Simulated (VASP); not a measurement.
A run of VASP 6.6.1:

The input INCAR:

```
SYSTEM = TiO2
  ALGO = Normal
  DIPOL = 0.5 0.5 0.500
  EDIFF = 1E-6
  ENCUT = 520
  GGA = PE
  GGA_COMPAT = .FALSE.
  IDIPOL = 3
  ISIF = 2
  ISMEAR = 0
  IVDW = 12
  LASPH = .TRUE.
  LCHARG = .FALSE.
  LDIPOL = .TRUE.
  LREAL = .FALSE.
  LWAVE = .FALSE.
  NBANDS = 19
  NELM = 120
  NELMDL = -8
  PREC = Accurate
  SIGMA = 0.02
```

The input KPOINTS:

```
k-points
0
G
  9 9 1
  0 0 0
```

Contents of POSCAR:

```
TiO2
1.0
    3.0260000000      0.0000000000      0.0000000000
   -1.5130000000      2.6205928718      0.0000000000
    0.0000000000      0.0000000000     32.0000000000
Ti O
1 2
Direct
    0.0000000000      0.0000000000      0.5000000000
    0.3333333333      0.6666666667      0.5309375000
    0.6666666667      0.3333333333      0.4690625000
```

Potentials or basis: VASP PAW PBE potentials, release 64 (Ti_sv, O).

The run is started by

```bash
$ cat potpaw_PBE.64/Ti_sv/POTCAR potpaw_PBE.64/O/POTCAR > POTCAR
$ mpirun -np 1 vasp_std > vasp.out
```

Hardware: 1 thread of Intel(R) Xeon(R) Processor (Emerald Rapids) (shared host).

**Question.** How long does it take, and how much memory?

**Answer.** It took 2.8 min on 1 thread of Intel(R) Xeon(R) Processor (Emerald Rapids), with other jobs on the host, peak memory 0.39 GiB. Counts: scf iterations 28, k points 12.
